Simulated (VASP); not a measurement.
# Sc (P6/mmm) in VASP: single point with PBEsol

Aim: the single point of Sc with PBEsol.

All numbers are computed with VASP 6.6.1; they aren't measurements. Logs are shortened: lines on timing, memory, paths and dates and some standing lists are left out, and cuts for length are marked.

## 1. The cell of the first run

It takes space group P6/mmm (No. 191, hexagonal). Conventional cell: a = 5.169 Å, b = 5.169 Å, c = 2.788 Å, α = 90.00°, β = 90.00°, γ = 120.00°. Sc (site symmetry -6m2) has 5 Sc at 2.79 to 2.98 Å within 3.7 Å.

This isn't the form of Sc at room conditions, which is hcp.

## 2. Single point, PBEsol

INCAR

```
PREC = Accurate
ENCUT = 500
EDIFF = 1E-6
ISMEAR = 0
SIGMA = 0.1
LREAL = F
LASPH = T
NELM = 120
ALGO = Normal
ISIF = 2
LWAVE = F
LCHARG = F
GGA = PS
NBANDS = 30
GGA_COMPAT = F
```

KPOINTS

```
regular mesh
0
Gamma
  12 12 8
```

POSCAR

```
Sc
1.0
    5.1686033618      0.0000000001      0.0000000000
   -2.5843016809      4.4761418134      0.0000000000
    0.0000000000      0.0000000000      5.5763480504
Sc
4
Direct
    0.3333333333      0.6666666667      0.5000000000
    0.6666666667      0.3333333333      1.0000000000
    0.6666666667      0.3333333333      0.5000000000
    0.3333333333      0.6666666667      0.0000000000
```

Potentials or basis: VASP PAW PBE potentials, release 64 (Sc_sv).

Command:

```console
cat potpaw_PBE.64/Sc_sv/POTCAR > POTCAR
mpirun -np 1 vasp_std > vasp.out
```

OUTCAR:

```text
PREC = Accurate
   ENCUT = 500
   EDIFF = 1E-6
   ISMEAR = 0
   LREAL = F
   LASPH = T
   NELM = 120
   ISIF = 2
   GGA = PS

 ion  position               nearest neighbor table
   1  0.333  0.667  0.500-   4 2.79   4 2.79   3 2.98   3 2.98   3 2.98
   2  0.667  0.333  0.000-   3 2.79   3 2.79   4 2.98   4 2.98   4 2.98
   3  0.667  0.333  0.500-   2 2.79   2 2.79   1 2.98   1 2.98   1 2.98
   4  0.333  0.667  0.000-   1 2.79   1 2.79   2 2.98   2 2.98   2 2.98

  LATTYP: Found a hexagonal cell.
 ALAT       =     5.1686033618
 C/A-ratio  =     1.0788887558

  Lattice vectors:

 A1 = (   5.1686033618,   0.0000000001,   0.0000000000)
 A2 = (  -2.5843016809,   4.4761418134,   0.0000000000)
 A3 = (   0.0000000000,   0.0000000000,   5.5763480504)

Analysis of symmetry for initial positions (statically):
=====================================================================
 Subroutine PRICEL returns following result:

  LATTYP: Found a hexagonal cell.
 ALAT       =     5.1686033618
 C/A-ratio  =     0.5394443779

  Lattice vectors:

 A1 = (   5.1686033618,   0.0000000001,   0.0000000000)
 A2 = (  -2.5843016809,   4.4761418134,   0.0000000000)
 A3 = (   0.0000000000,   0.0000000000,   2.7881740252)

   2 primitive cells build up your supercell.

 Routine SETGRP: Setting up the symmetry group for a
 hexagonal supercell.

 Subroutine GETGRP returns: Found 24 space group operations
 (whereof 24 operations were pure point group operations)
 out of a pool of 24 trial point group operations.

The static configuration has the point symmetry D_6h.

Analysis of symmetry for dynamics (positions and initial velocities):
=====================================================================
 Subroutine PRICEL returns following result:

  LATTYP: Found a hexagonal cell.
 ALAT       =     5.1686033618
 C/A-ratio  =     0.5394443779

  Lattice vectors:

 A1 = (   5.1686033618,   0.0000000001,   0.0000000000)
 A2 = (  -2.5843016809,   4.4761418134,   0.0000000000)
 A3 = (   0.0000000000,   0.0000000000,   2.7881740252)

   2 primitive cells build up your supercell.

 Routine SETGRP: Setting up the symmetry group for a
 hexagonal supercell.

 Subroutine GETGRP returns: Found 24 space group operations
 (whereof 24 operations were pure point group operations)
 out of a pool of 24 trial point group operations.

The dynamic configuration has the point symmetry D_6h.

 Subroutine INISYM returns: Found 24 space group operations
 (whereof 24 operations are pure point group operations),
 and found     2 'primitive' translations

----------------------------------------------------------------------------------------

                                     Primitive cell

  volume of cell :      64.5055

  direct lattice vectors                    reciprocal lattice vectors
     5.168603362  0.000000000  0.000000000     0.193475864  0.111703342  0.000000000
    -2.584301681  4.476141813  0.000000000    -0.000000000  0.223406684  0.000000000
     0.000000000  0.000000000  2.788174025     0.000000000  0.000000000  0.358657670

  length of vectors
     5.168603362  5.168603362  2.788174025     0.223406684  0.223406684  0.358657670

  position of ions in fractional coordinates (direct lattice)
     0.333333333  0.666666667  1.000000000
     0.666666667  0.333333333  1.000000000

  ion indices of the primitive-cell ions
   primitive index   ion index
                 1           1
                 2           3

----------------------------------------------------------------------------------------

 KPOINTS: regular mesh

Automatic generation of k-mesh.
 Grid dimensions read from file:
 generate k-points for:   12   12    8

 Generating k-lattice:

  Cartesian coordinates                     Fractional coordinates (reciprocal lattice)
     0.016122989  0.009308612  0.000000000     0.083333333  0.000000000  0.000000000
    -0.000000000  0.018617224  0.000000000     0.000000000  0.083333333  0.000000000
     0.000000000  0.000000000  0.022416104     0.000000000  0.000000000  0.125000000

  Length of vectors
     0.018617224  0.018617224  0.022416104

  Shift w.r.t. Gamma in fractional coordinates (k-lattice)
     0.000000000  0.000000000  0.000000000

 Subroutine IBZKPT returns following result:
 ===========================================

 Found     95 irreducible k-points:

 Following reciprocal coordinates:
            Coordinates               Weight
  0.000000  0.000000  0.000000      1.000000
  0.083333  0.000000  0.000000      6.000000
  0.166667  0.000000  0.000000      6.000000
  0.250000  0.000000  0.000000      6.000000
  0.333333  0.000000  0.000000      6.000000
  0.416667  0.000000  0.000000      6.000000
[... 16 lines left out ...]
  0.250000  0.000000  0.125000     12.000000
  0.333333  0.000000  0.125000     12.000000
 [... further k-points ...]
   k-points           NKPTS =     95   k-points in BZ     NKDIM =     95   number of bands    NBANDS=     30
   number of dos      NEDOS =    301   number of ions     NIONS =      4
   total plane-waves  NPLWV =  67200
   dimension x,y,z NGX =    40 NGY =   40 NGZ =   42
   dimension x,y,z NGXF=    80 NGYF=   80 NGZF=   84
   ions per type =               4
   NGX,Y,Z   is equivalent  to a cutoff of  12.87, 12.87, 12.52 a.u.
   NGXF,Y,Z  is equivalent  to a cutoff of  25.73, 25.73, 25.04 a.u.
 SYSTEM =  unknown system
   PREC   = accura    normal or accurate (medium, high low for compatibility)
   ISTART =      0    job   : 0-new  1-cont  2-samecut
   ICHARG =      2    charge: 1-file 2-atom 10-const
   ISPIN  =      1    spin polarized calculation?
   LNONCOLLINEAR =      F non collinear calculations
   LSORBIT =      F    spin-orbit coupling
   LASPH  =      T    aspherical Exc in radial PAW
   ENCUT  =  500.0 eV  36.75 Ry    6.06 a.u.   9.42  9.42 10.17*2*pi/ulx,y,z
   NELM   =    120;   NELMIN=  2; NELMDL= -5     # of ELM steps
   EDIFF  = 0.1E-05   stopping-criterion for ELM
   LREAL  =      F    real-space projection
   EDIFFG = 0.1E-04   stopping-criterion for IOM
   NSW    =      0    number of steps for IOM
   IBRION =     -1    ionic relax: 0-MD 1-quasi-New 2-CG
   NFREE  =      0    steps in history (QN), initial steepest desc. (CG)
   ISIF   =      2    stress and relaxation
   ISYM   =      2    0-nonsym 1-usesym 2-fastsym
   POTIM  = 0.5000    time-step for ionic-motion
   TEBEG  =    0.0;   TEEND  =   0.0 temperature during run
   PSTRESS=    0.0 pullay stress
   NELECT =      44.0000    total number of electrons
   NUPDOWN=      -1.0000    fix difference up-down
   EMIN   =  10.00;   EMAX   =-10.00  energy-range for DOS
   EFERMI =   0.00;   METHOD = LEGACY
   ISMEAR =     0;   SIGMA  =   0.10  broadening in eV -4-tet -1-fermi 0-gaus
   EFERMI_NEDOS =   21; number of points for ismear=-14 and -15
   IALGO  =     38    algorithm
   IMIX   =      4    mixing-type and parameters
     AMIX     =   0.40;   BMIX     =  1.00
     AMIX_MAG =   1.60;   BMIX_MAG =  1.00
  volume/ion in A,a.u.               =      32.25       217.65
  Fermi-wavevector in a.u.,A,eV,Ry     =   1.143800  2.161469 17.800208  1.308278
  Thomas-Fermi vector in A             =   2.280494
   LORBIT       =      0    0 simple, 1 ext, 2 COOP (PROOUT), +10 PAW based schemes
   GGA     = PS    functional components
   LHFCALC =     F    Hartree Fock is set to
   AEXX    =    0.0000 exact exchange contribution
   IVDW    =     0    specifies the selected vdW correction
   LEPSILON=     F    determine dielectric tensor
   LRPA    =     F    only Hartree local field effects (RPA)
 non-spin polarized calculation
 Gauss-broadening in eV      SIGMA  =   0.10
  energy-cutoff  :      500.00
  volume of cell :      129.01
 maximum number of plane-waves:      3302
 NGX is ok and might be reduce to    40

 number of electron      44.0000002 magnetization

 Free energy of the ion-electron system (eV)
  ---------------------------------------------------
  ext. energy  EPLUGINS =         0.00000000
  ---------------------------------------------------
  free energy    TOTEN  =       -21.11216641 eV

  energy without entropy =      -21.06875945  energy(sigma->0) =      -21.09046293

 E-fermi :   1.8246     XC(G=0):  -8.6866

 val. band max:        1.8245367447   @ k =   0.1667   0.0000   0.3750
 cond. band min:       1.8260554492   @ k =   0.3333   0.1667   0.0000
 fundamental gap:      0.0015187045
 Fermi energy:         1.8245587265

 k-point     1 :       0.0000    0.0000    0.0000
  band No.  band energies     occupation
      1     -47.6872      2.00000
      2     -47.5978      2.00000
      3     -47.5656      2.00000
      4     -47.4812      2.00000
      5     -26.7029      2.00000
      6     -26.5966      2.00000
[... 22 lines left out ...]
     29       3.0695      0.00000
     30       3.5249      0.00000

 k-point     2 :       0.0833    0.0000    0.0000
  band No.  band energies     occupation
      1     -47.6859      2.00000
      2     -47.5992      2.00000
      3     -47.5643      2.00000
      4     -47.4825      2.00000
      5     -26.7013      2.00000
      6     -26.5985      2.00000
[... 22 lines left out ...]
     29       3.3604      0.00000
     30       3.3766      0.00000

 k-point     3 :       0.1667    0.0000    0.0000
  band No.  band energies     occupation
      1     -47.6820      2.00000
      2     -47.6031      2.00000
      3     -47.5606      2.00000
      4     -47.4863      2.00000
      5     -26.6966      2.00000
      6     -26.6037      2.00000
[... 22 lines left out ...]
     29       3.2096      0.00000
     30       3.2252      0.00000

 k-point     4 :       0.2500    0.0000    0.0000
  band No.  band energies     occupation
      1     -47.6759      2.00000
      2     -47.6093      2.00000
      3     -47.5549      2.00000
      4     -47.4921      2.00000
      5     -26.6893      2.00000
      6     -26.6105      2.00000
[... 616 lines left out ...]
     29       3.1361      0.00000
     30       3.3595      0.00000

 k-point    23 :       0.2500    0.0000    0.1250
  band No.  band energies     occupation
      1     -47.6713      2.00000
      2     -47.6049      2.00000
      3     -47.5596      2.00000
      4     -47.4966      2.00000
      5     -26.6587      2.00000
      6     -26.6063      2.00000
[... 22 lines left out ...]
     29       3.0290      0.00000
     30       3.4249      0.00000

 k-point    24 :       0.3333    0.0000    0.1250
  band No.  band energies     occupation
      1     -47.6639      2.00000
      2     -47.6124      2.00000
      3     -47.5525      2.00000
      4     -47.5037      2.00000
      5     -26.6499      2.00000
      6     -26.6128      2.00000
[... 22 lines left out ...]
     29       2.9572      0.00000
     30       3.5280      0.00000

 [... further k-points ...]

------------------------ aborting loop because EDIFF is reached ----------------------------------------

  FORCE on cell =-STRESS in cart. coord.  units (eV):
  Direction    XX          YY          ZZ          XY          YZ          ZX
  --------------------------------------------------------------------------------------
  -------------------------------------------------------------------------------------
  Total        0.0043688      0.0043688      0.0561677      0.0000000      0.0000000     -0.0000000
  in kB        0.0542554      0.0542554      0.6975415      0.0000000      0.0000000     -0.0000000
  external PRESSURE =       0.2686841 kB  Pullay stress =       0.0000000 kB

 VOLUME and BASIS-vectors are now :
 -----------------------------------------------------------------------------
  energy-cutoff  :      500.00
  volume of cell :      129.01
      direct lattice vectors                 reciprocal lattice vectors
     5.168603362  0.000000000  0.000000000     0.193475864  0.111703342  0.000000000
    -2.584301681  4.476141813  0.000000000    -0.000000000  0.223406684  0.000000000
     0.000000000  0.000000000  5.576348050     0.000000000  0.000000000  0.179328835

 POSITION                                       TOTAL-FORCE (eV/Angst)
 -----------------------------------------------------------------------------------
     -0.00000      2.98409      2.78817         0.000000      0.000000     -0.000000
      2.58430      1.49205      0.00000        -0.000000     -0.000000     -0.000000
      2.58430      1.49205      2.78817         0.000000      0.000000      0.000000
     -0.00000      2.98409      0.00000        -0.000000     -0.000000     -0.000000
 -----------------------------------------------------------------------------------
    total drift:                                0.000000     -0.000000     -0.000000

  FREE ENERGIE OF THE ION-ELECTRON SYSTEM (eV)
  ---------------------------------------------------
  free  energy   TOTEN  =       -21.1121664130 eV

  energy  without entropy=      -21.0687594471  energy(sigma->0) =      -21.09046293
```

It took 7.3 min on 1 thread of Intel Xeon 8481C, shared host; peak memory 0.4 GiB.

What came out:

```
Free energy            : -21.1122 eV
Pressure               : 0.0 GPa
Band gap on the k mesh : zero (bands 22 and 23 overlap by 0.40 eV)
```

Caveat: the PAW data sets were made with another functional, which shifts forces and pressure a little.
